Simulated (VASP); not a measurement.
# GeMo17S36 (a cell with a defect) in VASP: electric field gradients with PBE

Aim: the electric field gradients of GeMo17S36 (a cell with a defect) with PBE.

Everything below comes from runs of VASP 6.6.1. Logs are shortened: lines on timing, memory, paths and dates and some standing lists are left out, and cuts for length are marked.

## 1. The cell of the first run

The cell holds a defect, 54 atoms: a = 9.507 Å, b = 9.507 Å, c = 12.324 Å, α = 90.00°, β = 90.00°, γ = 120.00°.

## 2. Electric field gradients, PBE

INCAR

```
SYSTEM = GeMo17S36
ALGO     = Normal         ! electronic algorithm
EDIFF    = 1E-8           ! SCF threshold, eV
ENCUT    = 520            ! plane-wave cutoff, eV
GGA      = PE             ! functional
ISIF     = 2              ! what is computed and relaxed
ISMEAR   = -1             ! smearing method
LASPH    = .TRUE.         ! aspherical terms in the spheres
LCHARG   = .FALSE.        ! write CHGCAR
LEFG     = .TRUE.       
LREAL    = Auto         
LUSENCCL = .FALSE.      
LWAVE    = .FALSE.        ! write WAVECAR
NBANDS   = 267            ! bands
NELM     = 60             ! most SCF steps
PREC     = Accurate       ! precision mode
SIGMA    = 0.01           ! smearing width, eV
```

KPOINTS

```
k-points
0
G
  3 3 2
  0 0 0
```

POSCAR

```
GeMo17S36
1.0
    9.5070000000      0.0000000000      0.0000000000
   -4.7535000000      8.2333035138      0.0000000000
    0.0000000000      0.0000000000     12.3240000000
Ge Mo S
1 17 36
Direct
    0.1111111111      0.2222222222      0.2500000000
    0.1111111111      0.5555555556      0.2500000000
    0.1111111111      0.8888888889      0.2500000000
    0.4444444444      0.2222222222      0.2500000000
    0.4444444444      0.5555555556      0.2500000000
    0.4444444444      0.8888888889      0.2500000000
    0.7777777778      0.2222222222      0.2500000000
    0.7777777778      0.5555555556      0.2500000000
    0.7777777778      0.8888888889      0.2500000000
    0.2222222222      0.1111111111      0.7500000000
    0.2222222222      0.4444444444      0.7500000000
    0.2222222222      0.7777777778      0.7500000000
    0.5555555556      0.1111111111      0.7500000000
    0.5555555556      0.4444444444      0.7500000000
    0.5555555556      0.7777777778      0.7500000000
    0.8888888889      0.1111111111      0.7500000000
    0.8888888889      0.4444444444      0.7500000000
    0.8888888889      0.7777777778      0.7500000000
    0.1111111111      0.2222222222      0.6230000000
    0.1111111111      0.5555555556      0.6230000000
    0.1111111111      0.8888888889      0.6230000000
    0.4444444444      0.2222222222      0.6230000000
    0.4444444444      0.5555555556      0.6230000000
    0.4444444444      0.8888888889      0.6230000000
    0.7777777778      0.2222222222      0.6230000000
    0.7777777778      0.5555555556      0.6230000000
    0.7777777778      0.8888888889      0.6230000000
    0.2222222222      0.1111111111      0.1230000000
    0.2222222222      0.4444444444      0.1230000000
    0.2222222222      0.7777777778      0.1230000000
    0.5555555556      0.1111111111      0.1230000000
    0.5555555556      0.4444444444      0.1230000000
    0.5555555556      0.7777777778      0.1230000000
    0.8888888889      0.1111111111      0.1230000000
    0.8888888889      0.4444444444      0.1230000000
    0.8888888889      0.7777777778      0.1230000000
    0.1111111111      0.2222222222      0.8770000000
    0.1111111111      0.5555555556      0.8770000000
    0.1111111111      0.8888888889      0.8770000000
    0.4444444444      0.2222222222      0.8770000000
    0.4444444444      0.5555555556      0.8770000000
    0.4444444444      0.8888888889      0.8770000000
    0.7777777778      0.2222222222      0.8770000000
    0.7777777778      0.5555555556      0.8770000000
    0.7777777778      0.8888888889      0.8770000000
    0.2222222222      0.1111111111      0.3770000000
    0.2222222222      0.4444444444      0.3770000000
    0.2222222222      0.7777777778      0.3770000000
    0.5555555556      0.1111111111      0.3770000000
    0.5555555556      0.4444444444      0.3770000000
    0.5555555556      0.7777777778      0.3770000000
    0.8888888889      0.1111111111      0.3770000000
    0.8888888889      0.4444444444      0.3770000000
    0.8888888889      0.7777777778      0.3770000000
```

Potentials or basis: VASP PAW PBE potentials, release 64 (Ge_d, Mo_sv, S).

Run with:

```console
cat potpaw_PBE.64/Ge_d/POTCAR potpaw_PBE.64/Mo_sv/POTCAR potpaw_PBE.64/S/POTCAR > POTCAR
mpirun -np 1 vasp_std > vasp.out
```

OUTCAR:

```text
SYSTEM = GeMo17S36
   EDIFF = 1E-8
   ENCUT = 520
   GGA = PE
   ISIF = 2
   ISMEAR = -1
   LASPH = .TRUE.
   LREAL = Auto
   NELM = 60
   PREC = Accurate

 ion  position               nearest neighbor table
   1  0.111  0.222  0.250-  28 2.41  34 2.41  46 2.41  52 2.41  47 2.41  29 2.41   4 3.17   7 3.17
                             3 3.17   9 3.17   5 3.17   2 3.17
   2  0.111  0.556  0.250-  35 2.41  53 2.41  48 2.41  30 2.41  29 2.41  47 2.41   5 3.17   8 3.17
                             6 3.17   3 3.17   7 3.17   1 3.17
   3  0.111  0.889  0.250-  30 2.41  36 2.41  48 2.41  54 2.41  28 2.41  46 2.41   6 3.17   9 3.17
                             2 3.17   4 3.17   8 3.17   1 3.17
   4  0.444  0.222  0.250-  28 2.41  46 2.41  32 2.41  50 2.41  49 2.41  31 2.41   1 3.17   3 3.17
                             6 3.17   7 3.17   5 3.17   8 3.17
   5  0.444  0.556  0.250-  29 2.41  47 2.41  33 2.41  51 2.41  50 2.41  32 2.41   2 3.17   6 3.17
                             1 3.17   9 3.17   8 3.17   4 3.17
   6  0.444  0.889  0.250-  30 2.41  48 2.41  31 2.41  49 2.41  33 2.41  51 2.41   3 3.17   2 3.17
                             5 3.17   4 3.17   7 3.17   9 3.17
   7  0.778  0.222  0.250-  31 2.41  49 2.41  34 2.41  52 2.41  35 2.41  53 2.41   1 3.17   9 3.17
                             6 3.17   2 3.17   4 3.17   8 3.17
   8  0.778  0.556  0.250-  32 2.41  50 2.41  36 2.41  54 2.41  53 2.41  35 2.41   2 3.17   9 3.17
                             3 3.17   5 3.17   7 3.17   4 3.17
   9  0.778  0.889  0.250-  33 2.41  51 2.41  36 2.41  54 2.41  52 2.41  34 2.41   3 3.17   8 3.17
[... 53 lines left out ...]
  53  0.889  0.444  0.377-   2 2.41   7 2.41   8 2.41
  54  0.889  0.778  0.377-   3 2.41   9 2.41   8 2.41

  LATTYP: Found a hexagonal cell.
 ALAT       =     9.5070000000
 C/A-ratio  =     1.2963079836

  Lattice vectors:

 A1 = (   9.5070000000,   0.0000000000,   0.0000000000)
 A2 = (  -4.7535000000,   8.2333035138,   0.0000000000)
 A3 = (   0.0000000000,   0.0000000000,  12.3240000000)

Analysis of symmetry for initial positions (statically):
=====================================================================
 Subroutine PRICEL returns:
 Original cell was already a primitive cell.

 Routine SETGRP: Setting up the symmetry group for a
 hexagonal supercell.

 Subroutine GETGRP returns: Found 12 space group operations
 (whereof  2 operations were pure point group operations)
 out of a pool of 24 trial point group operations.

The static configuration has the point symmetry C_1h.
 The point group associated with its full space group is D_3h.

[... 1753 lines left out ...]
  -------------------------------------------------------------------------------------
  Total       20.0824733     20.0824733      9.6481677      0.0000000      0.0000000      0.0000000
  in kB       33.3548100     33.3548100     16.0245601      0.0000000      0.0000000      0.0000000
  external PRESSURE =      27.5780601 kB  Pullay stress =       0.0000000 kB

 VOLUME and BASIS-vectors are now :
 -----------------------------------------------------------------------------
  energy-cutoff  :      520.00
  volume of cell :      964.65
      direct lattice vectors                 reciprocal lattice vectors
     9.507000000  0.000000000  0.000000000     0.105185653  0.060728965 -0.000000000
    -4.753500000  8.233303514  0.000000000     0.000000000  0.121457930  0.000000000
     0.000000000  0.000000000 12.324000000     0.000000000 -0.000000000  0.081142486

 POSITION                                       TOTAL-FORCE (eV/Angst)
 -----------------------------------------------------------------------------------
      0.00000      1.82962      3.08100         0.000000      0.000000     -0.000000
     -1.58450      4.57406      3.08100        -0.465378      0.953199     -0.000000
     -3.16900      7.31849      3.08100         0.592805     -0.879629     -0.000000
      3.16900      1.82962      3.08100         1.058183     -0.073570     -0.000000
      1.58450      4.57406      3.08100         0.465378      0.953199     -0.000000
     -0.00000      7.31849      3.08100         0.000000      0.000000     -0.000000
[... 46 lines left out ...]
      6.33800      3.65925      4.64615         0.114433     -0.066068     -0.123381
      4.75350      6.40368      4.64615        -0.000000      0.132136     -0.123381
 -----------------------------------------------------------------------------------
    total drift:                                0.000001     -0.000009      0.000000

  FREE ENERGIE OF THE ION-ELECTRON SYSTEM (eV)
  ---------------------------------------------------
  free  energy   TOTEN  =      -380.5857661055 eV

  energy  without entropy=     -380.5829259321  energy(sigma->0) =     -380.58434602

 Electric field gradients (V/A^2)
---------------------------------------------------------------------
 ion       V_xx      V_yy      V_zz      V_xy      V_xz      V_yz
---------------------------------------------------------------------
   1      18.421    18.420   -36.841    -0.001    -0.000     0.000
   2      45.944    48.340   -94.284     7.795    -0.000     0.000
   3      54.491    39.793   -94.284     2.860    -0.000    -0.000
   4      40.990    53.293   -94.284    -4.934     0.000     0.000
   5      45.945    48.338   -94.282    -7.797     0.000     0.000
   6      38.892    38.891   -77.782    -0.001     0.000     0.000
[... 46 lines left out ...]
  53      27.538    26.092   -53.630    -1.252     2.140    -1.236
  54      25.368    28.262   -53.630     0.000    -0.000     2.471
---------------------------------------------------------------------

 Electric field gradients after diagonalization (V/A^2)
 (convention: |V_zz| > |V_xx| > |V_yy|)
----------------------------------------------------------------------
 ion       V_xx      V_yy      V_zz     asymmetry (V_yy - V_xx)/ V_zz
----------------------------------------------------------------------
   1      18.422    18.419   -36.841       0.000
   2      55.028    39.256   -94.284       0.167
   3      55.028    39.256   -94.284       0.167
   4      55.028    39.256   -94.284       0.167
   5      55.029    39.253   -94.282       0.167
   6      38.892    38.890   -77.782       0.000
[... 46 lines left out ...]
  53      28.335    25.369   -53.704       0.055
  54      28.336    25.368   -53.704       0.055
----------------------------------------------------------------------

           NMR quadrupolar parameters

 Cq : quadrupolar parameter    Cq=e*Q*V_zz/h
 eta: asymmetry parameters     (V_yy - V_xx)/ V_zz
 Q  : nuclear electric quadrupole moment in mb (millibarn)
----------------------------------------------------------------------
 ion       Cq(MHz)       eta       Q (mb)
----------------------------------------------------------------------
   1      -0.089       0.000       1.000
   2      -0.228       0.167       1.000
   3      -0.228       0.167       1.000
   4      -0.228       0.167       1.000
   5      -0.228       0.167       1.000
   6      -0.188       0.000       1.000
[... 46 lines left out ...]
  53      -0.130       0.055       1.000
  54      -0.130       0.055       1.000
----------------------------------------------------------------------
```

Wall time 8.1 min (1 × NVIDIA H100 80GB with 1 thread of AMD EPYC 7R13 (Zen 3), shared host); peak memory 2.4 GiB.

Results:

```yaml
Free_energy: -380.5858 eV
Pressure: 2.8 GPa
Largest_force: 1.061 eV/Å
Band_gap_on_the_k_mesh: zero (bands 234 and 235 overlap by 0.22 eV)
Largest_electric_field_gradient_by_atom: Ge -36.8; Mo -94.3, -77.8, -84.9, -78.4, -78.1, -77.5 (each value once); S -52.3, -50.8, -50.6, -34.6, -46.9, -53.7 (each value once) V/Å²
```

Forces on the atoms (eV/Å):
```
Ge   0.000  0.000  0.000
Mo  -0.465  0.953  0.000
Mo   0.593 -0.880  0.000
Mo   1.058 -0.074  0.000
Mo   0.465  0.953  0.000
Mo   0.000  0.000  0.000
Mo  -1.058 -0.074  0.000
Mo   0.000  0.000  0.000
Mo  -0.593 -0.880  0.000
Mo  -0.002  0.001  0.000
Mo   0.000 -0.003  0.000
Mo   0.007  0.004  0.000
Mo   0.000 -0.008  0.000
Mo  -0.005 -0.003  0.000
Mo  -0.007  0.004  0.000
Mo   0.002  0.001  0.000
Mo   0.005 -0.003  0.000
Mo   0.000  0.006  0.000
S    0.000  0.000  0.107
S    0.004 -0.003  0.068
S   -0.001  0.005  0.068
S   -0.004 -0.002  0.068
S   -0.004 -0.003  0.068
S    0.000  0.000  0.071
S    0.004 -0.002  0.068
S    0.000  0.000  0.083
S    0.001  0.005  0.068
S    0.259 -0.150  0.192
S    0.000  0.299  0.192
S    0.017  0.010  0.134
S    0.000 -0.020  0.134
S   -0.114 -0.066  0.123
S   -0.017  0.010  0.134
S   -0.259 -0.150  0.192
S    0.114 -0.066  0.123
S    0.000  0.132  0.123
S    0.000  0.000 -0.107
S    0.004 -0.003 -0.068
S   -0.001  0.005 -0.068
S   -0.004 -0.002 -0.068
S   -0.004 -0.003 -0.068
S    0.000  0.000 -0.071
S    0.004 -0.002 -0.068
S    0.000  0.000 -0.083
S    0.001  0.005 -0.068
S    0.259 -0.150 -0.192
S    0.000  0.299 -0.192
S    0.017  0.010 -0.134
S    0.000 -0.020 -0.134
S   -0.114 -0.066 -0.123
S   -0.017  0.010 -0.134
S   -0.259 -0.150 -0.192
S    0.114 -0.066 -0.123
S    0.000  0.132 -0.123
```

Levels at points of the mesh, in eV from the Fermi level:
```csv
k point,band 230,band 231,band 232,band 233,band 234,band 235,band 236,band 237,band 238,band 239
"(0.00, 0.00, 0.00)",-0.50,-0.44,-0.44,0.09,0.19,0.19,1.07,1.30,1.30,1.42
"(0.00, 0.00, 0.50)",-0.44,-0.44,-0.08,-0.03,0.18,0.18,1.08,1.30,1.30,1.42
```

Electric field gradients, principal values (V/Å²):
| atom | least | middle | greatest (by size) |
| --- | --- | --- | --- |
| 1 Ge | 18.419 | 18.422 | -36.841 |
| 2 Mo | 39.256 | 55.028 | -94.284 |
| 3 Mo | 39.256 | 55.028 | -94.284 |
| 4 Mo | 39.256 | 55.028 | -94.284 |
| 5 Mo | 39.253 | 55.029 | -94.282 |
| 6 Mo | 38.890 | 38.892 | -77.782 |
| 7 Mo | 39.256 | 55.028 | -94.284 |
| 8 Mo | 42.448 | 42.450 | -84.898 |
| 9 Mo | 39.253 | 55.029 | -94.282 |
| 10 Mo | 39.067 | 39.307 | -78.374 |
| 11 Mo | 39.069 | 39.306 | -78.374 |
| 12 Mo | 38.912 | 39.143 | -78.055 |
| 13 Mo | 38.912 | 39.143 | -78.055 |
| 14 Mo | 38.386 | 39.080 | -77.466 |
| 15 Mo | 38.911 | 39.144 | -78.055 |
| 16 Mo | 39.069 | 39.306 | -78.374 |
| 17 Mo | 38.385 | 39.081 | -77.466 |
| 18 Mo | 38.386 | 39.080 | -77.466 |
| 19 S | 26.159 | 26.160 | -52.319 |
| 20 S | 25.271 | 25.515 | -50.786 |
| 21 S | 25.271 | 25.515 | -50.786 |
| 22 S | 25.271 | 25.515 | -50.786 |
| 23 S | 25.272 | 25.514 | -50.786 |
| 24 S | 25.382 | 25.383 | -50.764 |
| 25 S | 25.271 | 25.515 | -50.786 |
| 26 S | 25.284 | 25.285 | -50.568 |
| 27 S | 25.272 | 25.514 | -50.786 |
| 28 S | 15.695 | 18.926 | -34.621 |
| 29 S | 15.694 | 18.927 | -34.621 |
| 30 S | 21.839 | 25.077 | -46.916 |
| 31 S | 21.839 | 25.077 | -46.916 |
| 32 S | 25.368 | 28.336 | -53.704 |
| 33 S | 21.839 | 25.078 | -46.916 |
| 34 S | 15.694 | 18.927 | -34.621 |
| 35 S | 25.369 | 28.335 | -53.704 |
| 36 S | 25.368 | 28.336 | -53.704 |
| 37 S | 26.159 | 26.160 | -52.319 |
| 38 S | 25.271 | 25.515 | -50.786 |
| 39 S | 25.271 | 25.515 | -50.786 |
| 40 S | 25.271 | 25.515 | -50.786 |
| 41 S | 25.272 | 25.514 | -50.786 |
| 42 S | 25.382 | 25.383 | -50.764 |
| 43 S | 25.271 | 25.515 | -50.786 |
| 44 S | 25.284 | 25.285 | -50.568 |
| 45 S | 25.272 | 25.514 | -50.786 |
| 46 S | 15.695 | 18.926 | -34.621 |
| 47 S | 15.694 | 18.927 | -34.621 |
| 48 S | 21.839 | 25.077 | -46.916 |
| 49 S | 21.839 | 25.077 | -46.916 |
| 50 S | 25.368 | 28.336 | -53.704 |
| 51 S | 21.839 | 25.078 | -46.916 |
| 52 S | 15.694 | 18.927 | -34.621 |
| 53 S | 25.369 | 28.335 | -53.704 |
| 54 S | 25.368 | 28.336 | -53.704 |

Caveat: without QUAD_EFG the Cq values of the log hold for a quadrupole moment of 1 mb, not for the nuclei.
